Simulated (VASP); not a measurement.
# CoO (Fm-3m) in VASP: single point with PBEsol+U

Aim: the single point of CoO with PBEsol+U.

Program: VASP 6.6.1. These are calculated values, not measurements. Logs are shortened: lines on timing, memory, paths and dates and some standing lists are left out, and cuts for length are marked.

## (1) The cell of the first run

The structure is cubic, space group Fm-3m (No. 225). Conventional cell: a = 4.263 Å, b = 4.263 Å, c = 4.263 Å, α = 90.00°, β = 90.00°, γ = 90.00°. Co (site symmetry m-3m) has 6 O at 2.13 Å within 2.8 Å. O (site symmetry m-3m) has 6 Co at 2.13 Å within 2.8 Å.

## (2) Single point, PBEsol+U, collinear spin, ferromagnetic start

INCAR

```
PREC     = Accurate       # precision mode
ENCUT    = 600            # plane-wave cutoff, eV
EDIFF    = 1E-6           # SCF threshold, eV
ISMEAR   = 0              # smearing method
SIGMA    = 0.05           # smearing width, eV
LREAL    = False          # projectors in reciprocal space
LASPH    = True           # aspherical terms in the spheres
NELM     = 200            # most SCF steps
ALGO     = Normal         # electronic algorithm
ISIF     = 2              # what is computed and relaxed
LWAVE    = False          # write WAVECAR
LCHARG   = False          # write CHGCAR
ISPIN    = 2              # spin polarisation
MAGMOM   = 2.76 0.32      # initial moments
LORBIT   = 11             # projections on sites
LMAXMIX  = 4              # l up to which the mixer works
LDAU     = True           # DFT+U
LDAUTYPE = 2            
LDAUL    = 2 -1           # shell
LDAUU    = 1 0            # U, eV
LDAUJ    = 0 0          
LDAUPRINT= 1            
GGA      = PS             # functional
NBANDS   = 18             # bands
GGA_COMPAT= False
```

KPOINTS

```
regular mesh
0
Gamma
  8 8 8
```

POSCAR

```
CoO
1.0
    0.0000000000      2.1315016600      2.1315016600
    2.1315016600      0.0000000000      2.1315016600
    2.1315016600      2.1315016600      0.0000000000
Co O
1 1
Direct
    0.0000000000      0.0000000000      0.0000000000
    0.5000000000      0.5000000000      0.5000000000
```

Potentials or basis: VASP PAW PBE potentials, release 64 (Co, O).

Started as:

```
$ cat potpaw_PBE.64/Co/POTCAR potpaw_PBE.64/O/POTCAR > POTCAR
$ mpirun -np 1 vasp_std > vasp.out
```

OUTCAR:

```text
PREC = Accurate
   ENCUT = 600
   EDIFF = 1E-6
   ISMEAR = 0
   LREAL = False
   LASPH = True
   NELM = 200
   ISIF = 2
   ISPIN = 2
   LORBIT = 11
   GGA = PS

 ion  position               nearest neighbor table
   1  0.000  0.000  0.000-   2 2.13   2 2.13   2 2.13   2 2.13   2 2.13   2 2.13
   2  0.500  0.500  0.500-   1 2.13   1 2.13   1 2.13   1 2.13   1 2.13   1 2.13

  LATTYP: Found a face centered cubic cell.
 ALAT       =     4.2630033200

  Lattice vectors:

 A1 = (   0.0000000000,   2.1315016600,   2.1315016600)
 A2 = (   2.1315016600,   0.0000000000,   2.1315016600)
 A3 = (   2.1315016600,   2.1315016600,   0.0000000000)

Analysis of symmetry for initial positions (statically):
=====================================================================
 Subroutine PRICEL returns:
 Original cell was already a primitive cell.

 Routine SETGRP: Setting up the symmetry group for a
 face centered cubic supercell.

 Subroutine GETGRP returns: Found 48 space group operations
 (whereof 48 operations were pure point group operations)
 out of a pool of 48 trial point group operations.

The static configuration has the point symmetry O_h .

Analysis of symmetry for dynamics (positions and initial velocities):
=====================================================================
 Subroutine PRICEL returns:
 Original cell was already a primitive cell.

 Routine SETGRP: Setting up the symmetry group for a
 face centered cubic supercell.

 Subroutine GETGRP returns: Found 48 space group operations
 (whereof 48 operations were pure point group operations)
 out of a pool of 48 trial point group operations.

The dynamic configuration has the point symmetry O_h .

Analysis of structural, dynamic, and magnetic symmetry:
=====================================================================
 Subroutine PRICEL returns:
 Original cell was already a primitive cell.

 Routine SETGRP: Setting up the symmetry group for a
 face centered cubic supercell.

 Subroutine GETGRP returns: Found 48 space group operations
 (whereof 48 operations were pure point group operations)
 out of a pool of 48 trial point group operations.

The overall configuration has the point symmetry O_h .

 Subroutine INISYM returns: Found 48 space group operations
 (whereof 48 operations are pure point group operations),
 and found     1 'primitive' translations

----------------------------------------------------------------------------------------

                                     Primitive cell

  volume of cell :      19.3681

  direct lattice vectors                    reciprocal lattice vectors
     0.000000000  2.131501660  2.131501660    -0.234576407  0.234576407  0.234576407
     2.131501660  0.000000000  2.131501660     0.234576407 -0.234576407  0.234576407
     2.131501660  2.131501660  0.000000000     0.234576407  0.234576407 -0.234576407

  length of vectors
     3.014398556  3.014398556  3.014398556     0.406298254  0.406298254  0.406298254

  position of ions in fractional coordinates (direct lattice)
     0.000000000  0.000000000  0.000000000
     0.500000000  0.500000000  0.500000000

  ion indices of the primitive-cell ions
   primitive index   ion index
                 1           1
                 2           2

----------------------------------------------------------------------------------------

 KPOINTS: regular mesh

[... 65 lines left out ...]
   ENCUT  =  600.0 eV  44.10 Ry    6.64 a.u.   6.02  6.02  6.02*2*pi/ulx,y,z
   NELM   =    200;   NELMIN=  2; NELMDL= -5     # of ELM steps
   EDIFF  = 0.1E-05   stopping-criterion for ELM
   LREAL  =      F    real-space projection
   EDIFFG = 0.1E-04   stopping-criterion for IOM
   NSW    =      0    number of steps for IOM
   IBRION =     -1    ionic relax: 0-MD 1-quasi-New 2-CG
   NFREE  =      0    steps in history (QN), initial steepest desc. (CG)
   ISIF   =      2    stress and relaxation
   ISYM   =      2    0-nonsym 1-usesym 2-fastsym
   POTIM  = 0.5000    time-step for ionic-motion
   TEBEG  =    0.0;   TEEND  =   0.0 temperature during run
   PSTRESS=    0.0 pullay stress
   NELECT =      15.0000    total number of electrons
   NUPDOWN=      -1.0000    fix difference up-down
   EMIN   =  10.00;   EMAX   =-10.00  energy-range for DOS
   EFERMI =   0.00;   METHOD = LEGACY
   ISMEAR =     0;   SIGMA  =   0.05  broadening in eV -4-tet -1-fermi 0-gaus
   EFERMI_NEDOS =   21; number of points for ismear=-14 and -15
   IALGO  =     38    algorithm
   IMIX   =      4    mixing-type and parameters
     AMIX     =   0.40;   BMIX     =  1.00
     AMIX_MAG =   1.60;   BMIX_MAG =  1.00
  volume/ion in A,a.u.               =       9.68        65.35
  Fermi-wavevector in a.u.,A,eV,Ry     =   1.503406  2.841025 30.752286  2.260229
  Thomas-Fermi vector in A             =   2.614520
   LORBIT       =     11    0 simple, 1 ext, 2 COOP (PROOUT), +10 PAW based schemes
 LDA+U is selected, type is set to LDAUTYPE =  2
   angular momentum for each species LDAUL =     2   -1
   U (eV)           for each species LDAUU =   1.0  0.0
   J (eV)           for each species LDAUJ =   0.0  0.0
   GGA     = PS    functional components
   LHFCALC =     F    Hartree Fock is set to
   AEXX    =    0.0000 exact exchange contribution
   IVDW    =     0    specifies the selected vdW correction
   LEPSILON=     F    determine dielectric tensor
   LRPA    =     F    only Hartree local field effects (RPA)
 spin polarized calculation
 Gauss-broadening in eV      SIGMA  =   0.05
  energy-cutoff  :      600.00
  volume of cell :       19.37
 maximum number of plane-waves:       660
   NGX = 13   NGY = 13   NGZ = 13

atom =   1  type =  1  l = 2

 onsite density matrix

spin component  1

  0.9597 -0.0000 -0.0000  0.0000 -0.0000
 -0.0000  0.9597 -0.0000  0.0000 -0.0000
 -0.0000 -0.0000  1.0020  0.0000 -0.0000
  0.0000  0.0000  0.0000  0.9597 -0.0000
 -0.0000 -0.0000 -0.0000 -0.0000  1.0020

spin component  2

  0.6381 -0.0000 -0.0000  0.0000  0.0000
 -0.0000  0.6381  0.0000  0.0000 -0.0000
 -0.0000  0.0000  0.1801  0.0000 -0.0000
  0.0000  0.0000  0.0000  0.6381 -0.0000
  0.0000 -0.0000 -0.0000 -0.0000  0.1801

 occupancies and eigenvectors

  o =  0.1801  v =  0.0000  0.0000  0.0000  0.0000  0.0000  0.0000  0.0000 -1.0000 -0.0000 -0.0023      0.0000  0.0000  0.0000  0.0000  0.0000  0.0000  0.0000  0.0000  0.0000  0.0000
  o =  0.1801  v =  0.0000  0.0000  0.0000  0.0000  0.0000  0.0000 -0.0000  0.0023 -0.0000 -1.0000      0.0000  0.0000  0.0000  0.0000  0.0000  0.0000  0.0000  0.0000  0.0000  0.0000
  o =  0.6381  v =  0.0000  0.0000  0.0000  0.0000  0.0000  0.0000 -0.8993 -0.0000  0.4374 -0.0000      0.0000  0.0000  0.0000  0.0000  0.0000  0.0000  0.0000  0.0000  0.0000  0.0000
  o =  0.6381  v =  0.0000  0.0000  0.0000  0.0000  0.0000  0.0000  0.4374 -0.0000  0.8993 -0.0000      0.0000  0.0000  0.0000  0.0000  0.0000  0.0000  0.0000  0.0000  0.0000  0.0000
  o =  0.6381  v =  0.0000  0.0000  0.0000  0.0000  0.0000  1.0000  0.0000  0.0000  0.0000  0.0000      0.0000  0.0000  0.0000  0.0000  0.0000  0.0000  0.0000  0.0000  0.0000  0.0000
  o =  0.9597  v =  0.0000 -0.4353  0.0000  0.9003 -0.0000  0.0000  0.0000  0.0000  0.0000  0.0000      0.0000  0.0000  0.0000  0.0000  0.0000  0.0000  0.0000  0.0000  0.0000  0.0000
  o =  0.9597  v =  0.0000  0.9003 -0.0000  0.4353  0.0000  0.0000  0.0000  0.0000  0.0000  0.0000      0.0000  0.0000  0.0000  0.0000  0.0000  0.0000  0.0000  0.0000  0.0000  0.0000
  o =  0.9597  v =  1.0000  0.0000  0.0000  0.0000  0.0000  0.0000  0.0000  0.0000  0.0000  0.0000      0.0000  0.0000  0.0000  0.0000  0.0000  0.0000  0.0000  0.0000  0.0000  0.0000
  o =  1.0020  v =  0.0000  0.0000 -0.0076  0.0000 -1.0000  0.0000  0.0000  0.0000  0.0000  0.0000      0.0000  0.0000  0.0000  0.0000  0.0000  0.0000  0.0000  0.0000  0.0000  0.0000
  o =  1.0020  v =  0.0000  0.0000  1.0000 -0.0000 -0.0076  0.0000  0.0000  0.0000  0.0000  0.0000      0.0000  0.0000  0.0000  0.0000  0.0000  0.0000  0.0000  0.0000  0.0000  0.0000

 number of electron      15.0000007 magnetization       2.9963985

 Free energy of the ion-electron system (eV)
  ---------------------------------------------------
  ext. energy  EPLUGINS =         0.00000000
  ---------------------------------------------------
  free energy    TOTEN  =       -13.37998717 eV

  energy without entropy =      -13.37500959  energy(sigma->0) =      -13.37749838

 E-fermi :   7.6397     XC(G=0): -12.6421

 val. band max:        7.6226348884   @ k =  -0.2500   0.2500   0.0000
 cond. band min:       7.6446602648   @ k =   0.5000   0.2500   0.0000
 fundamental gap:      0.0220253764
 Fermi energy:         7.6397165723

 spin component 1

 k-point     1 :       0.0000    0.0000    0.0000
  band No.  band energies     occupation
      1     -12.3509      1.00000
      2       3.9003      1.00000
      3       3.9003      1.00000
      4       4.1384      1.00000
      5       4.1384      1.00000
      6       4.1384      1.00000
[... 1001 lines left out ...]
     17      35.8926      0.00000
     18      37.4310      0.00000

 [... further k-points ...]

------------------------ aborting loop because EDIFF is reached ----------------------------------------

  FORCE on cell =-STRESS in cart. coord.  units (eV):
  Direction    XX          YY          ZZ          XY          YZ          ZX
  --------------------------------------------------------------------------------------
  -------------------------------------------------------------------------------------
  Total       -1.3858174     -1.3858174     -1.3858174     -0.0000000     -0.0000000      0.0000000
  in kB     -114.6382598   -114.6382598   -114.6382598     -0.0000000     -0.0000000      0.0000000
  external PRESSURE =    -114.6382598 kB  Pullay stress =       0.0000000 kB

 VOLUME and BASIS-vectors are now :
 -----------------------------------------------------------------------------
  energy-cutoff  :      600.00
  volume of cell :       19.37
      direct lattice vectors                 reciprocal lattice vectors
     0.000000000  2.131501660  2.131501660    -0.234576407  0.234576407  0.234576407
     2.131501660  0.000000000  2.131501660     0.234576407 -0.234576407  0.234576407
     2.131501660  2.131501660  0.000000000     0.234576407  0.234576407 -0.234576407

 POSITION                                       TOTAL-FORCE (eV/Angst)
 -----------------------------------------------------------------------------------
      0.00000      0.00000      0.00000         0.000000      0.000000      0.000000
      2.13150      2.13150      2.13150         0.000000      0.000000      0.000000
 -----------------------------------------------------------------------------------
    total drift:                                0.000000     -0.000000     -0.000000

  FREE ENERGIE OF THE ION-ELECTRON SYSTEM (eV)
  ---------------------------------------------------
  free  energy   TOTEN  =       -13.3799871658 eV

  energy  without entropy=      -13.3750095923  energy(sigma->0) =      -13.37749838

 total charge

# of ion       s       p       d       tot
------------------------------------------
    1        0.299   0.362   7.133   7.794
    2        1.545   3.411   0.000   4.956
--------------------------------------------------
tot          1.844   3.773   7.133  12.750

 magnetization (x)

# of ion       s       p       d       tot
------------------------------------------
    1        0.020   0.017   2.609   2.646
    2        0.028   0.282   0.000   0.310
--------------------------------------------------
tot          0.047   0.300   2.609   2.956
```

Run time: 24 s. Hardware: 1 thread of Intel Xeon (Emerald Rapids), shared host; peak memory 0.16 GiB.

Results:

```
Free energy                                           : -13.3800 eV
Pressure                                              : -11.5 GPa
Band gap on the k mesh                                : zero (filled and empty bands overlap)
Net moment                                            : 3.00 μB per cell
Site moments                                          : Co +2.65; O +0.31 μB
Valence electrons inside the program's atomic spheres : Co 7.79; O 4.96
```

Levels at points of the mesh, in eV from the Fermi level:
Spin up:
| k point | band 6 | band 7 | band 8 | band 9 | band 10 | band 11 | band 12 | band 13 |
| --- | --- | --- | --- | --- | --- | --- | --- | --- |
| (0.00, 0.00, 0.00) | -3.50 | -2.99 | -2.99 | -2.99 | 1.00 | 16.73 | 17.78 | 17.78 |
| (0.50, 0.00, 0.00) | -2.80 | -2.16 | -0.07 | -0.07 | 5.01 | 9.33 | 13.34 | 13.34 |
| (0.50, 0.50, 0.00) | -3.40 | -2.86 | -2.52 | -2.52 | 5.80 | 9.81 | 11.36 | 15.68 |
Spin down:
```tsv
k point	band 2	band 3	band 4	band 5	band 6	band 7	band 8	band 9	band 10	band 11
(0.00, 0.00, 0.00)	-2.39	-2.39	-2.39	-1.12	-1.12	-1.12	0.33	0.33	1.55	16.65
(0.50, 0.00, 0.00)	-7.50	-4.43	-4.43	-0.12	-0.12	0.19	2.95	2.95	5.31	10.15
(0.50, 0.50, 0.00)	-6.29	-3.66	-3.66	-2.25	0.12	0.12	0.81	1.27	6.67	10.30
```

Eigenvalues of the final occupation matrices:
```csv
site,spin,trace,eigenvalues
site 1 d,1,4.88,0.96 0.96 0.96 1.00 1.00
site 1 d,2,2.27,0.18 0.18 0.64 0.64 0.64
```

Caveat: the cell stands under tension; the PAW data sets were made with another functional, which shifts forces and pressure a little; a cell with one magnetic atom can't hold antiferromagnetic order, which such compounds often take. The state reached can hang on the start; a lower one may exist.

The gap in the log of VASP goes by the Fermi energy; the results here count the filled bands.